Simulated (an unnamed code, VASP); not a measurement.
**Two plane-wave programs on Y7TiN8**

INCAR

```
PREC     = Accurate       # precision mode
ENCUT    = 520            # plane-wave cutoff, eV
EDIFF    = 1E-6           # SCF threshold, eV
ISMEAR   = 0              # smearing method
SIGMA    = 0.05           # smearing width, eV
LREAL    = Auto         
LASPH    = True           # aspherical terms in the spheres
NELM     = 150            # most SCF steps
ALGO     = Normal         # electronic algorithm
ISIF     = 2              # what is computed and relaxed
LWAVE    = False          # write WAVECAR
LCHARG   = False          # write CHGCAR
ISPIN    = 2              # spin polarisation
MAGMOM   = 0.83 0 0 0 0 0 0 0 0 -0.03 -0.02 -0.03 -0.03 -0.02 -0.03 0 # initial moments
LORBIT   = 11             # projections on sites
LMAXMIX  = 4              # l up to which the mixer works
LDAU     = True           # DFT+U
LDAUTYPE = 2            
LDAUL    = 2 -1 -1        # shell
LDAUU    = 5 0 0          # U, eV
LDAUJ    = 0 0 0        
LDAUPRINT= 1            
GGA      = PS             # functional
NBANDS   = 82             # bands
```

The input KPOINTS:

```
regular mesh
0
Gamma
  3 3 3
```

POSCAR

```
Y7TiN8
1.0
    0.0000000000      4.8935000000      4.8935000000
    4.8935000000      0.0000000000      4.8935000000
    4.8935000000      4.8935000000      0.0000000000
Ti Y N
1 7 8
Direct
    0.2500000000      0.2500000000      0.2500000000
    0.2500000000      0.2500000000      0.7500000000
    0.2500000000      0.7500000000      0.2500000000
    0.2500000000      0.7500000000      0.7500000000
    0.7500000000      0.2500000000      0.2500000000
    0.7500000000      0.2500000000      0.7500000000
    0.7500000000      0.7500000000      0.2500000000
    0.7500000000      0.7500000000      0.7500000000
    1.0000000000      1.0000000000      1.0000000000
    0.0105997846      0.0105997846      0.4894002154
    0.0105997846      0.4894002154      0.0105997846
    0.0105997846      0.4894002154      0.4894002154
    0.4894002154      0.0105997846      0.0105997846
    0.4894002154      0.0105997846      0.4894002154
    0.4894002154      0.4894002154      0.0105997846
    0.5000000000      0.5000000000      0.5000000000
```

Input for the unnamed code:

```yaml
crystal:
  lattice:
    - [0.0, 4.8935, 4.8935]
    - [4.8935, 0.0, 4.8935]
    - [4.8935, 4.8935, 0.0]
  atoms:
    - { symbol: Ti, position: [0.25, 0.25, 0.25], spin: 1.0 }
    - { symbol: "Y", position: [0.25, 0.25, 0.75] }
    - { symbol: "Y", position: [0.25, 0.75, 0.25] }
    - { symbol: "Y", position: [0.25, 0.75, 0.75] }
    - { symbol: "Y", position: [0.75, 0.25, 0.25] }
    - { symbol: "Y", position: [0.75, 0.25, 0.75] }
    - { symbol: "Y", position: [0.75, 0.75, 0.25] }
    - { symbol: "Y", position: [0.75, 0.75, 0.75] }
    - { symbol: "N", position: [0.0, 0.0, 1.0] }
    - { symbol: "N", position: [0.0105997844, 0.0105997844, 0.4894002156] }
    - { symbol: "N", position: [0.0105997844, 0.4894002156, 0.0105997844] }
    - { symbol: "N", position: [0.0105997844, 0.4894002156, 0.4894002156] }
    - { symbol: "N", position: [0.4894002156, 0.0105997844, 0.0105997844] }
    - { symbol: "N", position: [0.4894002156, 0.0105997844, 0.4894002156] }
    - { symbol: "N", position: [0.4894002156, 0.4894002156, 0.0105997844] }
    - { symbol: "N", position: [0.5, 0.5, 0.5] }
basis:
  ecutwfc: 420
  ecutrho_ratio: 4
kpoints:
  mp_grid: { grid: [3, 3, 3] }
hamiltonian:
  xc: pbesol
  hubbard:
    sites:
      - { site: 0, l: d, u_eff: 5.0, starting_ns: [{ spin: up, occupation_matrix: s0up }, { spin: down, occupation_matrix: s0down }] }
    occupation_matrices:
      s0up:
        matrix:
          - [0.02, 0.0, 0.0, 0.0, 0.0]
          - [0.0, 0.97, 0.0, 0.0, 0.0]
          - [0.0, 0.0, 0.02, 0.0, 0.0]
          - [0.0, 0.0, 0.0, 0.02, 0.0]
          - [0.0, 0.0, 0.0, 0.0, 0.02]
      s0down:
        matrix:
          - [0.02, 0.0, 0.0, 0.0, 0.0]
          - [0.0, 0.02, 0.0, 0.0, 0.0]
          - [0.0, 0.0, 0.02, 0.0, 0.0]
          - [0.0, 0.0, 0.0, 0.02, 0.0]
          - [0.0, 0.0, 0.0, 0.0, 0.02]
    ns_hold: { iters: 12 }
scf:
  occupations: { method: gaussian, width: 0.05 }
  lower_state_search: "off"
  max_iter: 150
output:
  forces: true
  stress: true
  eigenvalues: true
  populations: true
  hubbard: { sites: [{ site: 0, l: d }] }
  write_density: true
  write_potential: true
  elf: true
  volumetric_format: npy
magnetization:
  spin_polarized: true
```

Alike in both runs: task single point; functional PBEsol; k mesh 3 × 3 × 3; occupations gaussian, width 0.05 eV; collinear spin; Hubbard terms Ti d U = 5.0 eV.

|  | VASP | unnamed code |
| --- | --- | --- |
| version | VASP 6.6.1 | unnamed code |
| potentials or method | VASP PAW PBE potentials, release 64 (Ti_sv, Y_sv, N) | scalar-relativistic, plane waves, PAW |
| plane-wave cutoff (eV) | 520 | 420 |
| valence electrons in the cell | 129 | 129 |

```csv
,VASP,unnamed code,unnamed code less VASP
gap on the k mesh at the Fermi level (eV),none,none,-
pressure (GPa),-11.3,-9.2,+2.08
"traceless stress, the component that is largest in VASP (GPa)",0.00,-0.78,-0.784
rms of the force components (eV/Å),0.006,0.244,+0.2381
net moment per atom (μB),0.02,0.05,+0.033
size of the moment on the site where the two differ most (μB),0.19,0.75,+0.566
```

VASP's potentials were made for PBE, not for PBEsol. Site moments also hang on the region over which each program counts them. The programs project onto different local orbitals, so the same U acts differently, and such runs can settle in different states. Atom by atom the forces differ by 0.238 eV/Å (rms over components). A gap of «none» marks a metal or a gap that the smearing closes. The unnamed code's warnings: filled band counts differ across k points, symmetry narrowed by occupation matrices.

The k mesh is coarse, so the values compare programs but aren't converged.

Run times:

- unnamed code: 9.2 s of wall time on 8 threads of an Arm Neoverse V2, started by `dft run input.yaml --threads 8 --pin off --max-ram 16384MiB --backend cpu --events-out ev --progress --plain --runs-dir out`.

Each time is that of a single run on a shared host, so it is rough. A run may also have computed things that aren't shown. The unnamed code was a development build.
